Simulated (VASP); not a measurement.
**AlGaN2: single point with PBE**

AlGaN2:

```
Al Ga N
1.0
     1.43840    0.80520    4.77069
    -1.48216    0.88099    4.77069
     0.04376   -1.68618    4.77069
Al Ga N
1 1 2
Cartesian
  1.4384 0.8052 4.7707
  0.0000 0.0000 7.1560
  0.0061 -0.0026 3.6263
  -0.0061 0.0026 10.6857
```

This cell differs from its parent crystal: shear xy strain -5.2%.

```yaml
Program: VASP 6.6.1
Task: single point
Functional: PBE
Potentials_or_basis: VASP PAW PBE potentials, release 64 (Al, Ga_d, N)
Cutoff: 520 eV
k_mesh: 10 × 10 × 10
Occupations: fermi-dirac, width 0.02 eV
Spin: no spin polarisation
```

| Property | Result |
| --- | --- |
| Pressure | 8.3 GPa |
| Largest force | 0.180 eV/Å |
| Band gap on the k mesh | 2.07 eV, indirect (least direct gap 2.75 eV) |

Forces in eV/Å, atoms in the order of the input:
```
Al   0.000  0.000  0.000
Ga   0.000  0.000  0.000
N    0.005 -0.001  0.180
N   -0.005  0.001 -0.180
```

Stress tensor (GPa, compression positive):
```
 7.92 11.09 -3.31
11.09  8.84  0.21
-3.31  0.21  8.02
```

Levels at points of the mesh, in eV from the valence-band top:
```csv
k point,band 9,band 10,band 11,band 12,band 13,band 14,band 15,band 16,band 17,band 18
"(0.00, 0.00, 0.00)",-0.95,-0.68,-0.57,-0.35,-0.07,3.65,5.19,9.53,10.50,11.22
"(0.50, 0.00, 0.00)",-6.72,-3.97,-3.26,-2.55,-2.17,4.14,5.20,8.43,9.06,10.81
"(0.00, 0.50, 0.00)",-7.10,-4.13,-3.45,-1.85,-1.48,4.92,6.33,8.59,9.26,10.40
"(0.50, 0.50, 0.00)",-7.39,-3.24,-2.83,-0.75,-0.61,2.25,5.21,6.47,9.73,9.90
"(0.00, 0.00, 0.50)",-6.89,-4.04,-3.38,-2.19,-1.82,4.56,5.76,8.45,9.15,10.54
"(0.50, 0.00, 0.50)",-7.44,-3.26,-2.61,-0.59,-0.43,2.31,5.56,6.72,10.01,10.60
"(0.00, 0.50, 0.50)",-7.34,-3.45,-2.82,-0.95,-0.74,2.07,4.81,6.34,9.11,9.67
"(0.50, 0.50, 0.50)",-4.60,-1.16,-0.76,-0.35,-0.04,5.65,5.75,9.64,10.74,11.15
```

Run time: 13 min on 1 thread of Intel(R) Xeon(R) Platinum 8375C CPU @ 2.90GHz (Ice Lake), on a shared host, peak memory 0.53 GiB.

Caveat: the cell differs from its parent crystal (shear xy strain -5.2%). A k mesh can miss the band edges.
